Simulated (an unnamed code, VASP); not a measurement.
Ta2N in VASP and in the unnamed code

```
Ta N
1.0
     3.07862    0.00000    0.00000
    -1.53931    2.66616    0.00000
     0.00000    0.00000    4.82326
Ta N
2 1
Direct
  0.69415 0.35767 0.72348
  0.33742 0.64370 0.29958
  0.96843 0.99862 0.97694
```

Change from the starting cell: all atoms moved at random, sigma 0.1 Å a component.

Alike in both runs: task single point; functional PBEsol; k mesh 12 × 12 × 8; occupations gaussian, width 0.15 eV; no spin polarisation.

```csv
,VASP,unnamed code
version,VASP 6.6.1,unnamed code
potentials or method,"VASP PAW PBE potentials, release 64 (Ta_pv, N)","scalar-relativistic, plane waves, PAW"
plane-wave cutoff (eV),520,420
valence electrons in the cell,27,31
```

The unnamed code gave:

```
gap on the k mesh at the Fermi level (eV)                     : none
pressure (GPa)                                                : 5.7
traceless stress, the component that is largest in VASP (GPa) : 5.36
rms of the force components (eV/Å)                            : 2.271
```

Which values does VASP return?

gap on the k mesh at the Fermi level (eV): none; pressure (GPa): 6.2; traceless stress, the component that is largest in VASP (GPa): 5.34; rms of the force components (eV/Å): 2.258.

VASP's potentials were made for PBE, not for PBEsol. Atom by atom the forces differ by 0.024 eV/Å (rms over components). A gap of «none» marks a metal or a gap that the smearing closes. VASP's potentials hold 27 valence electrons a cell and the unnamed code's 31, so a difference there can come from the potentials and not from the codes.

Neither program's run includes spin-orbit coupling.

Run times:

- unnamed code: 72 s of wall time on 1 thread of an Intel Xeon at 2.5 GHz (Skylake/Cascade Lake), started by `dft run input.yaml --threads 1 --pin off --max-ram 2560MiB --backend cpu --events-out ev --progress --plain --runs-dir out`.

Each time is that of a single run on a host shared with other jobs, which can slow it. A time includes anything else that the run computed. The unnamed code was a development build. These times show the scale of the cost.
